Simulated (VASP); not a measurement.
# As3Se2 (R-3m) in VASP: single point with PBE

Aim: the single point of As3Se2 with PBE.

Everything below comes from runs of VASP 6.6.1. Logs are shortened: lines on timing, memory, paths and dates and some standing lists are left out, and cuts for length are marked.

### 1 The cell of the first run

The structure is trigonal, space group R-3m (No. 166). The conventional cell has a = 3.869 Å, b = 3.869 Å, c = 26.904 Å, α = 90.00°, β = 90.00°, γ = 120.00°. Within 4.1 Å of As (site symmetry -3m) lie 6 Se at 2.86 Å and 12 As at 3.87 to 4.01 Å. As (site symmetry 3m) has 3 Se at 2.71 Å and 3 As at 3.21 Å within 3.6 Å. Within 3.6 Å of Se (site symmetry 3m) lie 6 As at 2.71 to 2.86 Å.

### 2 Single point, PBE

INCAR reads:

```
SYSTEM = As3Se2
PREC = Accurate
ENCUT = 500
EDIFF = 1E-6
ISMEAR = 0
SIGMA = 0.1
LREAL = .FALSE.
LASPH = .TRUE.
NELM = 120
ALGO = Normal
ISIF = 2
LWAVE = .FALSE.
LCHARG = .TRUE.
GGA = PE
LELF = .TRUE.
LVHAR = .TRUE.
NBANDS = 22
GGA_COMPAT = .FALSE.
```

KPOINTS reads:

```
Automatic mesh
0
G
  6 6 6
  0 0 0
```

POSCAR reads:

```
As3Se2
1.0
    1.9346641429      1.1169788637      8.9681496715
   -1.9346641429      1.1169788637      8.9681496715
    0.0000000000     -2.2339577273      8.9681496715
As Se
3 2
Direct
    0.0000000000      0.0000000000      0.0000000000
    0.2095000000      0.2095000000      0.2095000000
    0.7905000000      0.7905000000      0.7905000000
    0.4000000000      0.4000000000      0.4000000000
    0.6000000000      0.6000000000      0.6000000000
```

Potentials or basis: VASP PAW PBE potentials, release 64 (As, Se).

Started as:

```
$ cat potpaw_PBE.64/As/POTCAR potpaw_PBE.64/Se/POTCAR > POTCAR
$ mpirun -np 1 vasp_std > vasp.out
```

OUTCAR:

```text
SYSTEM = As3Se2
   PREC = Accurate
   ENCUT = 500
   EDIFF = 1E-6
   ISMEAR = 0
   LREAL = .FALSE.
   LASPH = .TRUE.
   NELM = 120
   ISIF = 2
   GGA = PE

 ion  position               nearest neighbor table
   1  0.000  0.000  0.000-
   2  0.209  0.209  0.209-   5 2.71   5 2.71   5 2.71
   3  0.791  0.791  0.791-   4 2.71   4 2.71   4 2.71
   4  0.400  0.400  0.400-   3 2.71   3 2.71   3 2.71
   5  0.600  0.600  0.600-   2 2.71   2 2.71   2 2.71

  LATTYP: Found a trigonal (rhomboedric) cell.
 ALAT       =     9.2422008017
 COS(alpha) =     0.9123624232

  Lattice vectors:

 A1 = (   1.9346641429,   1.1169788637,   8.9681496715)
 A2 = (  -1.9346641429,   1.1169788637,   8.9681496715)
 A3 = (   0.0000000000,  -2.2339577273,   8.9681496715)

Analysis of symmetry for initial positions (statically):
=====================================================================
 Subroutine PRICEL returns:
 Original cell was already a primitive cell.

 Routine SETGRP: Setting up the symmetry group for a
 trigonal (rhombohedral) supercell.

 Subroutine GETGRP returns: Found 12 space group operations
 (whereof 12 operations were pure point group operations)
 out of a pool of 12 trial point group operations.

The static configuration has the point symmetry D_3d.

Analysis of symmetry for dynamics (positions and initial velocities):
=====================================================================
 Subroutine PRICEL returns:
 Original cell was already a primitive cell.

 Routine SETGRP: Setting up the symmetry group for a
 trigonal (rhombohedral) supercell.

 Subroutine GETGRP returns: Found 12 space group operations
 (whereof 12 operations were pure point group operations)
 out of a pool of 12 trial point group operations.

The dynamic configuration has the point symmetry D_3d.

 Subroutine INISYM returns: Found 12 space group operations
 (whereof 12 operations are pure point group operations),
 and found     1 'primitive' translations

----------------------------------------------------------------------------------------

                                     Primitive cell

  volume of cell :     116.2799

  direct lattice vectors                    reciprocal lattice vectors
     1.934664143  1.116978864  8.968149672     0.258442791  0.149212015  0.037168574
    -1.934664143  1.116978864  8.968149672    -0.258442791  0.149212015  0.037168574
     0.000000000 -2.233957727  8.968149672     0.000000000 -0.298424029  0.037168574

  length of vectors
     9.242200802  9.242200802  9.242200802     0.300729786  0.300729786  0.300729786

  position of ions in fractional coordinates (direct lattice)
     0.000000000  0.000000000  0.000000000
     0.209500000  0.209500000  0.209500000
     0.790500000  0.790500000  0.790500000
     0.400000000  0.400000000  0.400000000
     0.600000000  0.600000000  0.600000000

  ion indices of the primitive-cell ions
   primitive index   ion index
                 1           1
                 2           2
                 3           3
                 4           4
                 5           5

----------------------------------------------------------------------------------------

 KPOINTS: Automatic mesh

Automatic generation of k-mesh.
 Grid dimensions read from file:
 generate k-points for:    6    6    6

 Generating k-lattice:

  Cartesian coordinates                     Fractional coordinates (reciprocal lattice)
     0.043073798  0.024868669  0.006194762     0.166666667  0.000000000 -0.000000000
    -0.043073798  0.024868669  0.006194762     0.000000000  0.166666667 -0.000000000
     0.000000000 -0.049737338  0.006194762    -0.000000000 -0.000000000  0.166666667

  Length of vectors
     0.050121631  0.050121631  0.050121631

  Shift w.r.t. Gamma in fractional coordinates (k-lattice)
     0.000000000  0.000000000  0.000000000

 Subroutine IBZKPT returns following result:
 ===========================================

 Found     32 irreducible k-points:

 Following reciprocal coordinates:
            Coordinates               Weight
  0.000000  0.000000  0.000000      1.000000
  0.166667  0.000000  0.000000      6.000000
  0.333333  0.000000  0.000000      6.000000
  0.500000  0.000000  0.000000      3.000000
  0.166667  0.166667  0.000000      6.000000
  0.333333  0.166667  0.000000     12.000000
[... 16 lines left out ...]
  0.500000  0.500000  0.166667      6.000000
 -0.333333  0.500000  0.166667     12.000000
 [... further k-points ...]
   k-points           NKPTS =     32   k-points in BZ     NKDIM =     32   number of bands    NBANDS=     22
   number of dos      NEDOS =    301   number of ions     NIONS =      5
   total plane-waves  NPLWV = 343000
   dimension x,y,z NGX =    70 NGY =   70 NGZ =   70
   dimension x,y,z NGXF=   140 NGYF=  140 NGZF=  140
   ions per type =               3   2
   NGX,Y,Z   is equivalent  to a cutoff of  12.59, 12.59, 12.59 a.u.
   NGXF,Y,Z  is equivalent  to a cutoff of  25.18, 25.18, 25.18 a.u.
 SYSTEM =  As3Se2
   PREC   = accura    normal or accurate (medium, high low for compatibility)
   ISTART =      0    job   : 0-new  1-cont  2-samecut
   ICHARG =      2    charge: 1-file 2-atom 10-const
   ISPIN  =      1    spin polarized calculation?
   LNONCOLLINEAR =      F non collinear calculations
   LSORBIT =      F    spin-orbit coupling
   LASPH  =      T    aspherical Exc in radial PAW
   ENCUT  =  500.0 eV  36.75 Ry    6.06 a.u.  16.85 16.85 16.85*2*pi/ulx,y,z
   NELM   =    120;   NELMIN=  2; NELMDL= -5     # of ELM steps
   EDIFF  = 0.1E-05   stopping-criterion for ELM
   LREAL  =      F    real-space projection
   EDIFFG = 0.1E-04   stopping-criterion for IOM
   NSW    =      0    number of steps for IOM
   IBRION =     -1    ionic relax: 0-MD 1-quasi-New 2-CG
   NFREE  =      0    steps in history (QN), initial steepest desc. (CG)
   ISIF   =      2    stress and relaxation
   ISYM   =      2    0-nonsym 1-usesym 2-fastsym
   POTIM  = 0.5000    time-step for ionic-motion
   TEBEG  =    0.0;   TEEND  =   0.0 temperature during run
   PSTRESS=    0.0 pullay stress
   NELECT =      27.0000    total number of electrons
   NUPDOWN=      -1.0000    fix difference up-down
   EMIN   =  10.00;   EMAX   =-10.00  energy-range for DOS
   EFERMI =   0.00;   METHOD = LEGACY
   ISMEAR =     0;   SIGMA  =   0.10  broadening in eV -4-tet -1-fermi 0-gaus
   EFERMI_NEDOS =   21; number of points for ismear=-14 and -15
   IALGO  =     38    algorithm
   IMIX   =      4    mixing-type and parameters
     AMIX     =   0.40;   BMIX     =  1.00
     AMIX_MAG =   1.60;   BMIX_MAG =  1.00
  volume/ion in A,a.u.               =      23.26       156.94
  Fermi-wavevector in a.u.,A,eV,Ry     =   1.006224  1.901487 13.775710  1.012486
  Thomas-Fermi vector in A             =   2.138953
   LORBIT       =      0    0 simple, 1 ext, 2 COOP (PROOUT), +10 PAW based schemes
   GGA     = PE    functional components
   LHFCALC =     F    Hartree Fock is set to
   AEXX    =    0.0000 exact exchange contribution
   IVDW    =     0    specifies the selected vdW correction
   LEPSILON=     F    determine dielectric tensor
   LRPA    =     F    only Hartree local field effects (RPA)
 non-spin polarized calculation
 Gauss-broadening in eV      SIGMA  =   0.10
  energy-cutoff  :      500.00
  volume of cell :      116.28
 maximum number of plane-waves:      2967
 NGX is ok and might be reduce to    70

 number of electron      27.0000001 magnetization

 Free energy of the ion-electron system (eV)
  ---------------------------------------------------
  ext. energy  EPLUGINS =         0.00000000
  ---------------------------------------------------
  free energy    TOTEN  =       -19.61289237 eV

  energy without entropy =      -19.59747880  energy(sigma->0) =      -19.60518558

 E-fermi :   4.4578     XC(G=0):  -9.7524

 val. band max:        4.4303160245   @ k =   0.1667   0.1667   0.1667
 cond. band min:       4.4677969387   @ k =   0.5000   0.3333   0.3333
 fundamental gap:      0.0374809142
 Fermi energy:         4.4577678075

 k-point     1 :       0.0000    0.0000    0.0000
  band No.  band energies     occupation
      1     -10.8489      2.00000
      2     -10.2019      2.00000
      3      -7.2533      2.00000
      4      -4.4945      2.00000
      5      -4.4128      2.00000
      6       1.9368      2.00000
[... 14 lines left out ...]
     21      10.2657      0.00000
     22      10.5970      0.00000

 k-point     2 :       0.1667    0.0000    0.0000
  band No.  band energies     occupation
      1     -10.5845      2.00000
      2      -9.9885      2.00000
      3      -6.9990      2.00000
      4      -4.8966      2.00000
      5      -4.4445      2.00000
      6       0.3720      2.00000
[... 14 lines left out ...]
     21       9.4822      0.00000
     22      10.7957      0.00000

 k-point     3 :       0.3333    0.0000    0.0000
  band No.  band energies     occupation
      1      -9.8788      2.00000
      2      -9.4729      2.00000
      3      -6.3447      2.00000
      4      -5.9060      2.00000
      5      -4.9168      2.00000
      6      -1.0123      2.00000
[... 14 lines left out ...]
     21       8.8686      0.00000
     22      10.3474      0.00000
[... 476 lines left out ...]
 k-point    23 :       0.5000    0.5000    0.1667
  band No.  band energies     occupation
      1      -9.8326      2.00000
      2      -9.5357      2.00000
      3      -6.4279      2.00000
      4      -5.4770      2.00000
      5      -5.2588      2.00000
      6      -1.2516      2.00000
[... 14 lines left out ...]
     21       8.7795      0.00000
     22      10.2752      0.00000

 k-point    24 :      -0.3333    0.5000    0.1667
  band No.  band energies     occupation
      1      -9.3318      2.00000
      2      -9.1819      2.00000
      3      -6.3745      2.00000
      4      -5.8619      2.00000
      5      -5.5557      2.00000
      6      -1.1169      2.00000
[... 14 lines left out ...]
     21       9.5449      0.00000
     22      10.8601      0.00000

 [... further k-points ...]

------------------------ aborting loop because EDIFF is reached ----------------------------------------

  FORCE on cell =-STRESS in cart. coord.  units (eV):
  Direction    XX          YY          ZZ          XY          YZ          ZX
  --------------------------------------------------------------------------------------
  -------------------------------------------------------------------------------------
  Total       -1.4478430     -1.4478430     -2.7035215      0.0000000     -0.0000000      0.0000000
  in kB      -19.9492894    -19.9492894    -37.2508148      0.0000000     -0.0000000      0.0000000
  external PRESSURE =     -25.7164646 kB  Pullay stress =       0.0000000 kB

 VOLUME and BASIS-vectors are now :
 -----------------------------------------------------------------------------
  energy-cutoff  :      500.00
  volume of cell :      116.28
      direct lattice vectors                 reciprocal lattice vectors
     1.934664143  1.116978864  8.968149672     0.258442791  0.149212015  0.037168574
    -1.934664143  1.116978864  8.968149672    -0.258442791  0.149212015  0.037168574
     0.000000000 -2.233957727  8.968149672     0.000000000 -0.298424029  0.037168574

 POSITION                                       TOTAL-FORCE (eV/Angst)
 -----------------------------------------------------------------------------------
      0.00000      0.00000      0.00000        -0.000000     -0.000000      0.000000
      0.00000      0.00000      5.63648         0.000000     -0.000000     -1.177507
      0.00000      0.00000     21.26797         0.000000      0.000000      1.177507
      0.00000      0.00000     10.76178         0.000000     -0.000000     -0.388644
      0.00000      0.00000     16.14267         0.000000      0.000000      0.388644
 -----------------------------------------------------------------------------------
    total drift:                               -0.000000     -0.000000      0.000000

  FREE ENERGIE OF THE ION-ELECTRON SYSTEM (eV)
  ---------------------------------------------------
  free  energy   TOTEN  =       -19.6128923679 eV

  energy  without entropy=      -19.5974788012  energy(sigma->0) =      -19.60518558
```

Run time: 5.3 min. Hardware: 1 thread of Intel Xeon (Emerald Rapids), shared host; peak memory 0.67 GiB.

Results:

```
Free energy            : -19.6129 eV
Pressure               : -2.6 GPa
Largest force          : 1.178 eV/Å
Band gap on the k mesh : zero (an odd number of electrons rules out a gap without spin polarisation)
```

Forces on the atoms (eV/Å):
```
As   0.000  0.000  0.000
As   0.000  0.000 -1.178
As   0.000  0.000  1.178
Se   0.000  0.000 -0.389
Se   0.000  0.000  0.389
```

Stress tensor (GPa, compression positive):
```
-1.99  0.00  0.00
 0.00 -1.99  0.00
 0.00  0.00 -3.73
```

Caveat: an odd number of electrons without spin polarisation forces a metal; a magnetic or distorted state may lie lower.

The gap in the log of VASP goes by the Fermi energy; the results here count the filled bands.